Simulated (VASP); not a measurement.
The system is PbF2.

```xyz
3
Lattice="0.0000 2.9458 3.0772 2.9458 0.0000 3.0772 2.9458 2.9458 0.0000" Properties=species:S:1:pos:R:3 pbc="T T T"
Pb    0.0000    0.0000    0.0000
F     1.4729    1.4729    1.5386
F     4.4187    4.4187    4.6158
```

This cell differs from its parent crystal: uniaxial z strain +4.5%.

Base run:

* Program: VASP 6.6.1
* Functional: PBE
* Potentials or basis: VASP PAW PBE potentials, release 64 (Pb_d, F)
* Cutoff: 600 eV
* k mesh: 8 × 8 × 8
* Occupations: fermi-dirac, width 0.02 eV
* Spin: no spin polarisation

Its results: band gap on the k mesh 4.31 eV (least direct gap 4.51 eV); pressure 0.5 GPa.

Question: The run is repeated on the same cell with these changes: functional from PBE to r2SCAN; cutoff from 600 eV to 660 eV; occupations from fermi-dirac, width 0.02 eV to gaussian, width 0.01 eV. What comes out?

Answer: Band gap on the k mesh 4.82 eV (least direct gap 5.03 eV); pressure -2.3 GPa.

Caveats: spin-orbit coupling is left out, which moves the levels of the heavy elements; the PAW data sets were made with another functional, which shifts forces and pressure a little (at least some runs).

A k mesh can miss the band edges.

Wall times with 3 atoms in the input: PBE single point, 36 s; r2SCAN single point, 2.5 min. They ran on one MPI rank of Intel Xeon 6975P-C (Granite Rapids). Launch command: `mpirun -np 1 vasp_std > vasp.out`. This isn't a like-for-like benchmark. The hosts were shared with other jobs, which can slow a run.
